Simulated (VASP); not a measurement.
# Ti: single point with PBE+D4

The system is Ti.

```
Ti
1.0
     2.92220    0.00000    0.00000
    -1.46110    2.53070    0.00000
     0.00000    0.00000    4.62537
Ti
2
Cartesian
  0.0000 1.6871 1.1563
  1.4611 0.8436 3.4690
```

```
Program                : VASP 6.6.1
Task                   : single point
Functional             : PBE
Dispersion             : D4
Potentials or basis    : VASP PAW PBE potentials, release 64 (Ti_sv)
Cutoff                 : 500 eV
k mesh                 : 18 × 18 × 10
Occupations            : gaussian, width 0.1 eV
Spin                   : no spin polarisation
Dipole correction      : no
Further INCAR settings : ALGO = Normal; EDIFF = 1e-06; NBANDS = 19
```

| Quantity | Value |
| --- | --- |
| Pressure | -0.3 GPa |
| Band gap on the k mesh | zero (bands 12 and 13 overlap by 1.11 eV) |
| Dispersion energy per atom | -0.205 eV |

Levels at points of the mesh, in eV from the Fermi level:
```
           k point  band 10  band 11  band 12  band 13  band 14  band 15
(0.00, 0.00, 0.00)    -2.74     0.77     0.77     0.81     0.89     1.28
(0.50, 0.00, 0.00)    -2.21    -1.89    -0.63     0.47     0.63     1.19
(0.00, 0.00, 0.50)    -4.38     0.08     0.08     0.67     0.67     0.67
(0.50, 0.00, 0.50)    -2.59    -0.84    -0.84     1.36     1.36     1.75
```

It took 99 s on 1 thread of Intel(R) Xeon(R) Processor (Emerald Rapids), on a shared host, peak memory 0.24 GiB.
